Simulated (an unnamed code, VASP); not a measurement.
**One calculation of Si4P, two programs**

File INCAR:

```
ALGO = Normal
EDIFF = 1E-6
EDIFFG = -0.04
ENCUT = 600
GGA = PE
IBRION = 2
ISIF = 3
ISMEAR = 0
LASPH = True
LCHARG = False
LREAL = False
LWAVE = False
NELM = 100
NSW = 90
PREC = Accurate
SIGMA = 0.1
```

The input KPOINTS:

```
k-points
0
Gamma
  6 6 4
```

POSCAR

```
Si4P
1.0
    3.8586141600      0.0000000000      0.0000000000
   -1.9293070800      3.3416578900      0.0000000000
    0.0000000000      0.0000000000      6.3857741600
Si P
4 1
Direct
    0.3333333300      0.6666666700      0.7187792000
    0.3333333300      0.6666666700      0.2812208000
    0.3333333300      0.6666666700      0.5000000000
    0.3333333300      0.6666666700      0.0000000000
    0.6666666700      0.3333333300      0.5000000000
```

Input for the unnamed code:

```yaml
crystal:
  lattice:
    - [3.85861416, 0.0, 0.0]
    - [-1.92930708, 3.34165789, 0.0]
    - [0.0, 0.0, 6.38577416]
  atoms:
    - { symbol: Si, position: [0.33333333, 0.66666667, 0.7187792] }
    - { symbol: Si, position: [0.33333333, 0.66666667, 0.2812208] }
    - { symbol: Si, position: [0.33333333, 0.66666667, 0.5] }
    - { symbol: Si, position: [0.33333333, 0.66666667, 0.0] }
    - { symbol: P, position: [0.66666667, 0.33333333, 0.5] }
basis:
  ecutwfc: 420
kpoints:
  mp_grid: { grid: [6, 6, 4] }
hamiltonian:
  xc: pbe
scf:
  occupations: { method: gaussian, width: 0.1 }
  lower_state_search: "off"
output:
  forces: true
  stress: true
  eigenvalues: true
relax:
  adjacent_minimum: "off"
  f_tol: 0.04
  max_steps: 70
  cell: { stress_tol: 0.4 }
```

Alike in both runs: task relaxation of cell and atoms; functional PBE; k mesh 6 × 6 × 4; occupations gaussian, width 0.1 eV; no spin polarisation.

```csv
,VASP,unnamed code
version,VASP 6.6.1,unnamed code
potentials or method,"VASP PAW PBE potentials, release 64 (Si, P), cutoff 600 eV","scalar-relativistic, plane waves, PAW"
valence electrons in the cell,21,21
```

The unnamed code gave:

```
gap on the k mesh at the Fermi level, each at its own relaxed structure (eV) : none
relaxed volume (Å³/atom)                                                     : 23.15
relaxed length of the cell vector where the two differ most in proportion (Å)              : 9.863
```

Which values does VASP return?

gap on the k mesh at the Fermi level, each at its own relaxed structure (eV): none; relaxed volume (Å³/atom): 23.30; relaxed length of the cell vector where the two differ most in proportion (Å): 10.125.

A gap of «none» marks a metal or a gap that the smearing closes.

Noted on VASP's run: the volume moved by over 15 %.

Time and hardware:

|  | unnamed code | VASP |
| --- | --- | --- |
| wall time | 31 s | not given |
| run on | 1 thread | 1 core |
| processor | Intel Xeon 6975P-C (Granite Rapids) | Intel Xeon 8259CL |
| launch command | `dft run input.yaml --threads 1 --pin off --max-ram 2560MiB --backend cpu --events-out ev --progress --plain --runs-dir out` | `mpirun -np 1 vasp_std > vasp.out` |

Each time is that of a single run on a shared host, so it is rough. The unnamed code's time covers its whole relaxation, of 19 steps. The unnamed code was a development build.
